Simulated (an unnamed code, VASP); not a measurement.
## Two plane-wave programs on GaAs

Contents of INCAR:

```
SYSTEM = GaAs
ALGO     = Normal         ! electronic algorithm
EDIFF    = 1E-6           ! SCF threshold, eV
ENCUT    = 500            ! plane-wave cutoff, eV
GGA      = CA             ! functional
GGA_COMPAT= .False.      
ISIF     = 2              ! what is computed and relaxed
ISMEAR   = 0              ! smearing method
LASPH    = .True.         ! aspherical terms in the spheres
LCHARG   = .False.        ! write CHGCAR
LREAL    = .False.        ! projectors in reciprocal space
LWAVE    = .False.        ! write WAVECAR
NBANDS   = 16             ! bands
NELM     = 120            ! most SCF steps
PREC     = Accurate       ! precision mode
SIGMA    = 0.1            ! smearing width, eV
```

The input KPOINTS:

```
k-points
0
Gamma
  6 6 6
  0 0 0
```

The input POSCAR:

```
GaAs
1.0
    0.0000000000      2.8750910500      2.8750910500
    2.8750910500      0.0000000000      2.8750910500
    2.8750910500      2.8750910500      0.0000000000
Ga As
1 1
Direct
    0.0000000000      0.0000000000      0.0000000000
    0.2500000000      0.2500000000      0.2500000000
```

Input for the unnamed code:

```yaml
crystal:
  lattice:
    - [0.0, 2.87509105, 2.87509105]
    - [2.87509105, 0.0, 2.87509105]
    - [2.87509105, 2.87509105, 0.0]
  atoms:
    - { symbol: Ga, position: [0.0, 0.0, 0.0] }
    - { symbol: As, position: [0.25, 0.25, 0.25] }
basis:
  ecutwfc: 420
kpoints:
  mp_grid: { grid: [6, 6, 6] }
hamiltonian:
  xc: lda
scf:
  occupations: { method: gaussian, width: 0.1 }
output:
  forces: true
  stress: true
  eigenvalues: true
```

Alike in both runs: task single point; functional LDA; k mesh 6 × 6 × 6; occupations gaussian, width 0.1 eV; no spin polarisation.

|  | VASP | unnamed code |
| --- | --- | --- |
| version | VASP 6.6.1 | unnamed code |
| potentials or method | VASP PAW LDA potentials, release 64 (Ga_d, As) | scalar-relativistic, plane waves, PAW |
| plane-wave cutoff (eV) | 500 | 420 |
| valence electrons in the cell | 18 | 28 |

|  | VASP | unnamed code | unnamed code less VASP |
| --- | --- | --- | --- |
| gap on the k mesh at the Fermi level (eV) | none | none | - |
| pressure (GPa) | -4.5 | -4.7 | -0.20 |

LDA's correlation is that of Perdew and Zunger in VASP and of Perdew and Wang (1992) in the unnamed code. A gap of «none» marks a metal or a gap that the smearing closes. VASP's potentials hold 18 valence electrons a cell and the unnamed code's 28, so a difference there can come from the potentials and not from the codes.

Cost of the runs:

|  | unnamed code | VASP |
| --- | --- | --- |
| wall time | 6.7 s | not given |
| run on | 4 threads | 1 core |
| processor | Intel Xeon at 2.5 GHz (Skylake/Cascade Lake) | Intel Xeon (Emerald Rapids) |
| launch command | `dft run input.yaml --threads 4 --pin off --max-ram 8192MiB --backend cpu --events-out ev --progress --plain --runs-dir out` | `mpirun -np 1 vasp_std > vasp.out` |

Each time is that of a single run on a host shared with other jobs, which can slow it. A run may also have computed things that aren't shown. The unnamed code was a development build. These times show the scale of the cost.
